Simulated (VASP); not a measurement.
# Yb (P6_3/mmc) in VASP: a series of runs

Aim: see how the results for Yb move with the level of theory and the settings. Levels: PBE, r2SCAN. Tasks: single point.

All numbers are computed with VASP 6.6.1; they aren't measurements. Logs are shortened: lines on timing, memory, paths and dates and some standing lists are left out, and cuts for length are marked.

### 1 The cell of the first run

It takes space group P6_3/mmc (No. 194, hexagonal). The conventional cell has a = 3.709 Å, b = 3.709 Å, c = 5.983 Å, α = 90.00°, β = 90.00°, γ = 120.00°. Within 4.8 Å of Yb (site symmetry -6m2) lie 12 Yb at 3.68 to 3.71 Å.

This isn't the form of Yb at room conditions, which is fcc.

### 2 Single point, PBE

INCAR reads:

```
SYSTEM = Yb
ALGO = Normal ; EDIFF = 1E-6
ENCUT = 520 ; GGA = PE
ISIF = 2 ; ISMEAR = 0
LASPH = .True. ; LCHARG = .True.
LELF = .True. ; LREAL = .False.
LVHAR = .True. ; LWAVE = .False.
NBANDS = 31 ; NELM = 100
PREC = Accurate ; SIGMA = 0.05
```

KPOINTS reads:

```
k-points
0
Gamma
  6 6 4
  0 0 0
```

POSCAR reads:

```
Yb
1.0
    3.7088652866      0.0000000000      0.0000000000
   -1.8544326433      3.2119715574      0.0000000000
    0.0000000000      0.0000000000      5.9829858480
Yb
2
Direct
    0.3333333333      0.6666666667      0.2500000000
    0.6666666667      0.3333333333      0.7500000000
```

Potentials or basis: VASP PAW PBE potentials, release 64 (Yb).

The run is started by

```console
$ cat potpaw_PBE.64/Yb/POTCAR > POTCAR
$ mpirun -np 1 vasp_std > vasp.out
```

OUTCAR:

```text
SYSTEM = Yb
   EDIFF = 1E-6
   ENCUT = 520
   GGA = PE
   ISIF = 2
   ISMEAR = 0
   LASPH = .True.
   LREAL = .False.
   NELM = 100
   PREC = Accurate

 ion  position               nearest neighbor table
   1  0.333  0.667  0.250-   2 3.68   2 3.68   2 3.68   2 3.68   2 3.68   2 3.68
   2  0.667  0.333  0.750-   1 3.68   1 3.68   1 3.68   1 3.68   1 3.68   1 3.68

  LATTYP: Found a hexagonal cell.
 ALAT       =     3.7088652866
 C/A-ratio  =     1.6131580377

  Lattice vectors:

 A1 = (   3.7088652866,   0.0000000000,   0.0000000000)
 A2 = (  -1.8544326433,   3.2119715574,   0.0000000000)
 A3 = (   0.0000000000,   0.0000000000,   5.9829858480)

Analysis of symmetry for initial positions (statically):
=====================================================================
 Subroutine PRICEL returns:
 Original cell was already a primitive cell.

 Routine SETGRP: Setting up the symmetry group for a
 hexagonal supercell.

 Subroutine GETGRP returns: Found 24 space group operations
 (whereof 12 operations were pure point group operations)
 out of a pool of 24 trial point group operations.

The static configuration has the point symmetry D_3d.
 The point group associated with its full space group is D_6h.

Analysis of symmetry for dynamics (positions and initial velocities):
=====================================================================
 Subroutine PRICEL returns:
 Original cell was already a primitive cell.

 Routine SETGRP: Setting up the symmetry group for a
 hexagonal supercell.

 Subroutine GETGRP returns: Found 24 space group operations
 (whereof 12 operations were pure point group operations)
 out of a pool of 24 trial point group operations.

The dynamic configuration has the point symmetry D_3d.
 The point group associated with its full space group is D_6h.

 Subroutine INISYM returns: Found 24 space group operations
 (whereof 12 operations are pure point group operations),
 and found     1 'primitive' translations

----------------------------------------------------------------------------------------

                                     Primitive cell

  volume of cell :      71.2739

  direct lattice vectors                    reciprocal lattice vectors
     3.708865287  0.000000000  0.000000000     0.269624244  0.155667630  0.000000000
    -1.854432643  3.211971557  0.000000000     0.000000000  0.311335260  0.000000000
     0.000000000  0.000000000  5.982985848     0.000000000  0.000000000  0.167140626

  length of vectors
     3.708865287  3.708865287  5.982985848     0.311335260  0.311335260  0.167140626

  position of ions in fractional coordinates (direct lattice)
     0.333333333  0.666666667  0.250000000
     0.666666667  0.333333333  0.750000000

  ion indices of the primitive-cell ions
   primitive index   ion index
                 1           1
                 2           2

----------------------------------------------------------------------------------------

 KPOINTS: k-points

Automatic generation of k-mesh.
 Grid dimensions read from file:
 generate k-points for:    6    6    4

 Generating k-lattice:

  Cartesian coordinates                     Fractional coordinates (reciprocal lattice)
     0.044937374  0.025944605  0.000000000     0.166666667  0.000000000  0.000000000
     0.000000000  0.051889210  0.000000000     0.000000000  0.166666667  0.000000000
     0.000000000  0.000000000  0.041785157     0.000000000  0.000000000  0.250000000

  Length of vectors
     0.051889210  0.051889210  0.041785157

  Shift w.r.t. Gamma in fractional coordinates (k-lattice)
     0.000000000  0.000000000  0.000000000

 Subroutine IBZKPT returns following result:
 ===========================================

 Found     21 irreducible k-points:

 Following reciprocal coordinates:
            Coordinates               Weight
  0.000000  0.000000  0.000000      1.000000
  0.166667 -0.000000  0.000000      6.000000
  0.333333 -0.000000  0.000000      6.000000
  0.500000 -0.000000  0.000000      3.000000
  0.166667  0.166667  0.000000      6.000000
  0.333333  0.166667  0.000000     12.000000
[... 13 lines left out ...]
  0.333333  0.166667  0.500000     12.000000
  0.333333  0.333333  0.500000      2.000000
   k-points           NKPTS =     21   k-points in BZ     NKDIM =     21   number of bands    NBANDS=     31
   number of dos      NEDOS =    301   number of ions     NIONS =      2
   total plane-waves  NPLWV =  37632
   dimension x,y,z NGX =    28 NGY =   28 NGZ =   48
   dimension x,y,z NGXF=    56 NGYF=   56 NGZF=   96
   ions per type =               2
   NGX,Y,Z   is equivalent  to a cutoff of  12.55, 12.55, 13.34 a.u.
   NGXF,Y,Z  is equivalent  to a cutoff of  25.10, 25.10, 26.67 a.u.
 SYSTEM =  Yb
   PREC   = accura    normal or accurate (medium, high low for compatibility)
   ISTART =      0    job   : 0-new  1-cont  2-samecut
   ICHARG =      2    charge: 1-file 2-atom 10-const
   ISPIN  =      1    spin polarized calculation?
   LNONCOLLINEAR =      F non collinear calculations
   LSORBIT =      F    spin-orbit coupling
   LASPH  =      T    aspherical Exc in radial PAW
   ENCUT  =  520.0 eV  38.22 Ry    6.18 a.u.   6.90  6.90 11.12*2*pi/ulx,y,z
   NELM   =    100;   NELMIN=  2; NELMDL= -5     # of ELM steps
   EDIFF  = 0.1E-05   stopping-criterion for ELM
   LREAL  =      F    real-space projection
   EDIFFG = 0.1E-04   stopping-criterion for IOM
   NSW    =      0    number of steps for IOM
   IBRION =     -1    ionic relax: 0-MD 1-quasi-New 2-CG
   NFREE  =      0    steps in history (QN), initial steepest desc. (CG)
   ISIF   =      2    stress and relaxation
   ISYM   =      2    0-nonsym 1-usesym 2-fastsym
   POTIM  = 0.5000    time-step for ionic-motion
   TEBEG  =    0.0;   TEEND  =   0.0 temperature during run
   PSTRESS=    0.0 pullay stress
   NELECT =      48.0000    total number of electrons
   NUPDOWN=      -1.0000    fix difference up-down
   EMIN   =  10.00;   EMAX   =-10.00  energy-range for DOS
   EFERMI =   0.00;   METHOD = LEGACY
   ISMEAR =     0;   SIGMA  =   0.05  broadening in eV -4-tet -1-fermi 0-gaus
   EFERMI_NEDOS =   21; number of points for ismear=-14 and -15
   IALGO  =     38    algorithm
   IMIX   =      4    mixing-type and parameters
     AMIX     =   0.40;   BMIX     =  1.00
     AMIX_MAG =   1.60;   BMIX_MAG =  1.00
  volume/ion in A,a.u.               =      35.64       240.49
  Fermi-wavevector in a.u.,A,eV,Ry     =   1.434977  2.711714 28.016567  2.059160
  Thomas-Fermi vector in A             =   2.554326
   LORBIT       =      0    0 simple, 1 ext, 2 COOP (PROOUT), +10 PAW based schemes
   GGA     = PE    functional components
   LHFCALC =     F    Hartree Fock is set to
   AEXX    =    0.0000 exact exchange contribution
   IVDW    =     0    specifies the selected vdW correction
   LEPSILON=     F    determine dielectric tensor
   LRPA    =     F    only Hartree local field effects (RPA)
 non-spin polarized calculation
 Gauss-broadening in eV      SIGMA  =   0.05
  energy-cutoff  :      520.00
  volume of cell :       71.27
 maximum number of plane-waves:      1934
 NGX is ok and might be reduce to    28

 number of electron      48.0000015 magnetization

 Free energy of the ion-electron system (eV)
  ---------------------------------------------------
  ext. energy  EPLUGINS =         0.00000000
  ---------------------------------------------------
  free energy    TOTEN  =        -7.10827853 eV

  energy without entropy =       -7.10350195  energy(sigma->0) =       -7.10589024

 E-fermi :   1.5796     XC(G=0):  -9.4776

 val. band max:        1.5702859480   @ k =   0.3333   0.1667   0.0000
 cond. band min:       1.6036966330   @ k =   0.3333  -0.0000   0.0000
 fundamental gap:      0.0334106850
 Fermi energy:         1.5796232008

 k-point     1 :       0.0000    0.0000    0.0000
  band No.  band energies     occupation
      1     -50.1098      2.00000
      2     -50.0916      2.00000
      3     -22.6539      2.00000
      4     -22.3371      2.00000
      5     -22.3371      2.00000
      6     -22.2948      2.00000
[... 23 lines left out ...]
     30       5.0434      0.00000
     31       5.7007      0.00000

 k-point     2 :       0.1667   -0.0000    0.0000
  band No.  band energies     occupation
      1     -50.1061      2.00000
      2     -50.0900      2.00000
      3     -22.6240      2.00000
      4     -22.4012      2.00000
      5     -22.3575      2.00000
      6     -22.3524      2.00000
[... 23 lines left out ...]
     30       5.1815      0.00000
     31       5.2209      0.00000

 k-point     3 :       0.3333   -0.0000    0.0000
  band No.  band energies     occupation
      1     -50.0979      2.00000
      2     -50.0874      2.00000
      3     -22.5516      2.00000
      4     -22.5304      2.00000
      5     -22.4779      2.00000
      6     -22.3961      2.00000
[... 23 lines left out ...]
     30       6.3398      0.00000
     31       6.5005      0.00000

 k-point     4 :       0.5000   -0.0000    0.0000
  band No.  band energies     occupation
      1     -50.0930      2.00000
      2     -50.0870      2.00000
      3     -22.5950      2.00000
      4     -22.5377      2.00000
      5     -22.4983      2.00000
      6     -22.4147      2.00000
[... 23 lines left out ...]
     30       7.6498      0.00000
     31       8.1238      0.00000

 k-point     5 :       0.1667    0.1667    0.0000
  band No.  band energies     occupation
      1     -50.1001      2.00000
      2     -50.0880      2.00000
      3     -22.5722      2.00000
      4     -22.4711      2.00000
      5     -22.4635      2.00000
      6     -22.3795      2.00000
[... 23 lines left out ...]
     30       5.7158      0.00000
     31       6.0439      0.00000
[... 440 lines left out ...]
     30       5.4470      0.00000
     31       7.7310      0.00000

 k-point    19 :       0.1667    0.1667    0.5000
  band No.  band energies     occupation
      1     -50.0940      2.00000
      2     -50.0940      2.00000
      3     -22.5353      2.00000
      4     -22.5353      2.00000
      5     -22.3903      2.00000
      6     -22.3903      2.00000
[... 23 lines left out ...]
     30       5.1207      0.00000
     31       6.8445      0.00000

 k-point    20 :       0.3333    0.1667    0.5000
  band No.  band energies     occupation
      1     -50.0900      2.00000
      2     -50.0900      2.00000
      3     -22.5910      2.00000
      4     -22.5910      2.00000
      5     -22.4290      2.00000
      6     -22.4290      2.00000
[... 23 lines left out ...]
     30       5.1813      0.00000
     31       7.4393      0.00000

 k-point    21 :       0.3333    0.3333    0.5000
  band No.  band energies     occupation
      1     -50.0886      2.00000
      2     -50.0886      2.00000
      3     -22.5704      2.00000
      4     -22.5704      2.00000
      5     -22.4887      2.00000
      6     -22.4887      2.00000
[... 23 lines left out ...]
     30       5.3389      0.00000
     31       7.0731      0.00000

------------------------ aborting loop because EDIFF is reached ----------------------------------------

  FORCE on cell =-STRESS in cart. coord.  units (eV):
  Direction    XX          YY          ZZ          XY          YZ          ZX
  --------------------------------------------------------------------------------------
  -------------------------------------------------------------------------------------
  Total        0.2076490      0.2076490      0.3022288      0.0000000      0.0000000      0.0000000
  in kB        4.6677733      4.6677733      6.7938457      0.0000000      0.0000000      0.0000000
  external PRESSURE =       5.3764641 kB  Pullay stress =       0.0000000 kB

 VOLUME and BASIS-vectors are now :
 -----------------------------------------------------------------------------
  energy-cutoff  :      520.00
  volume of cell :       71.27
      direct lattice vectors                 reciprocal lattice vectors
     3.708865287  0.000000000  0.000000000     0.269624244  0.155667630  0.000000000
    -1.854432643  3.211971557  0.000000000     0.000000000  0.311335260  0.000000000
     0.000000000  0.000000000  5.982985848     0.000000000  0.000000000  0.167140626

 POSITION                                       TOTAL-FORCE (eV/Angst)
 -----------------------------------------------------------------------------------
     -0.00000      2.14131      1.49575         0.000000     -0.000000     -0.000000
      1.85443      1.07066      4.48724        -0.000000      0.000000      0.000000
 -----------------------------------------------------------------------------------
    total drift:                               -0.000000      0.000000     -0.000000

  FREE ENERGIE OF THE ION-ELECTRON SYSTEM (eV)
  ---------------------------------------------------
  free  energy   TOTEN  =        -7.1082785258 eV

  energy  without entropy=       -7.1035019524  energy(sigma->0) =       -7.10589024
```

It took 1.7 min on 1 thread of Intel Xeon 6975P-C (Granite Rapids), shared host; peak memory 0.21 GiB.

Results:

```yaml
Free_energy: -7.1083 eV
Pressure: 0.5 GPa
Band_gap_on_the_k_mesh: zero (bands 24 and 25 overlap by 0.32 eV)
```

Levels at points of the mesh, in eV from the Fermi level:
```
           k point  band 22  band 23  band 24  band 25  band 26  band 27
(0.00, 0.00, 0.00)    -0.29    -0.26    -0.26     0.48     2.84     2.84
(0.50, 0.00, 0.00)    -0.28    -0.27    -0.27    -0.05     0.20     1.82
(0.00, 0.00, 0.50)    -0.28    -0.26    -0.26     1.64     1.64     2.81
(0.50, 0.00, 0.50)    -0.29    -0.29    -0.29     0.50     0.50     1.69
```

Caveat: spin-orbit coupling is left out, which moves the levels of the heavy elements. Spin polarisation is off, so any magnetic state and its effect on volume and gap are missing.

[end of part 1 of 2]

The gap in the log of VASP goes by the Fermi energy; the results here count the filled bands.